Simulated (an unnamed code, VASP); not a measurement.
TaGe3Pt2 in VASP and in the unnamed code

The input POSCAR:

```
TaGe3Pt2
1.0
    3.7193165430      0.0000000000      0.0000000000
    0.0000000000      3.7193165430      0.0000000000
    0.0000000000      0.0000000000      7.4130368013
Ta Ge Pt
1 3 2
Direct
    0.0000000000      0.0000000000      0.0000000000
    0.0000000000      0.5000000000      0.3518300345
    0.5000000000      0.0000000000      0.6481699655
    0.5000000000      0.5000000000      0.0000000000
    0.0000000000      0.5000000000      0.7012229029
    0.5000000000      0.0000000000      0.2987770971
```

The input INCAR.step1:

```
  PREC = Accurate
  ENCUT = 550
  ISMEAR = 0
  SIGMA = 0.1
  LREAL = False
  LASPH = True
  NELM = 120
  NBANDS = 46
  GGA = PE
  ALGO = Normal
  EDIFF = 1E-5
  LWAVE = True
  LCHARG = False
  GGA_COMPAT = False
```

File INCAR.step2:

```
  PREC = Accurate
  ENCUT = 550
  EDIFF = 1E-6
  ISMEAR = 0
  SIGMA = 0.1
  LREAL = False
  LASPH = True
  NELM = 120
  ALGO = Normal
  ISIF = 2
  LWAVE = False
  LCHARG = False
  METAGGA = R2SCAN
  LMIXTAU = True
  NBANDS = 46
  ISTART = 1
  GGA_COMPAT = False
```

The input KPOINTS:

```
regular mesh
0
Gamma
  8 8 4
```

Input for the unnamed code:

```yaml
crystal:
  lattice:
    - [3.719316543, 0.0, 0.0]
    - [0.0, 3.719316543, 0.0]
    - [0.0, 0.0, 7.4130368013]
  atoms:
    - { symbol: Ta, position: [0.0, 0.0, 0.0] }
    - { symbol: Ge, position: [0.0, 0.5, 0.3518300345] }
    - { symbol: Ge, position: [0.5, 0.0, 0.6481699655] }
    - { symbol: Ge, position: [0.5, 0.5, 0.0] }
    - { symbol: Pt, position: [0.0, 0.5, 0.7012229029] }
    - { symbol: Pt, position: [0.5, 0.0, 0.2987770971] }
basis:
  ecutwfc: 500
kpoints:
  mp_grid: { grid: [8, 8, 4] }
hamiltonian:
  xc: r2scan
scf:
  occupations: { method: gaussian, width: 0.1 }
output:
  forces: true
  stress: true
  eigenvalues: true
```

Alike in both runs: task single point; functional r2SCAN; k mesh 8 × 8 × 4; occupations gaussian, width 0.1 eV; no spin polarisation.

|  | VASP | unnamed code |
| --- | --- | --- |
| version | VASP 6.6.1 | unnamed code |
| potentials or method | VASP PAW PBE potentials, release 64 (Ta_pv, Ge_d, Pt) | scalar-relativistic, plane waves, PAW |
| plane-wave cutoff (eV) | 550 | 500 |
| valence electrons in the cell | 73 | 91 |

|  | VASP | unnamed code | unnamed code less VASP |
| --- | --- | --- | --- |
| gap on the k mesh at the Fermi level (eV) | none | none | - |
| pressure (GPa) | -3.8 | -3.9 | -0.15 |
| traceless stress, the component that is largest in VASP (GPa) | 0.50 | 0.47 | -0.036 |
| rms of the force components (eV/Å) | 0.037 | 0.033 | -0.0041 |

VASP's potentials were made for PBE, not for r2SCAN. Atom by atom the forces differ by 0.005 eV/Å (rms over components). A gap of «none» marks a metal or a gap that the smearing closes. VASP's potentials hold 73 valence electrons a cell and the unnamed code's 91, so a difference there can come from the potentials and not from the codes.

Neither program's run includes spin-orbit coupling.

Time and hardware:

|  | VASP | unnamed code |
| --- | --- | --- |
| wall time | not given | 39 s |
| run on | 1 core | 1 thread |
| processor | virtual AMD Turin | Intel Xeon Platinum 8375C (Ice Lake) |
| launch command | `mpirun -np 1 vasp_std > vasp.out` | `dft run input.yaml --threads 1 --pin off --max-ram 2560MiB --backend cpu --events-out ev --progress --plain --runs-dir out` |

Each run was timed once on a shared host, so it is rough. A time includes anything else that the run computed. The unnamed code was a development build. These times show the scale of the cost.
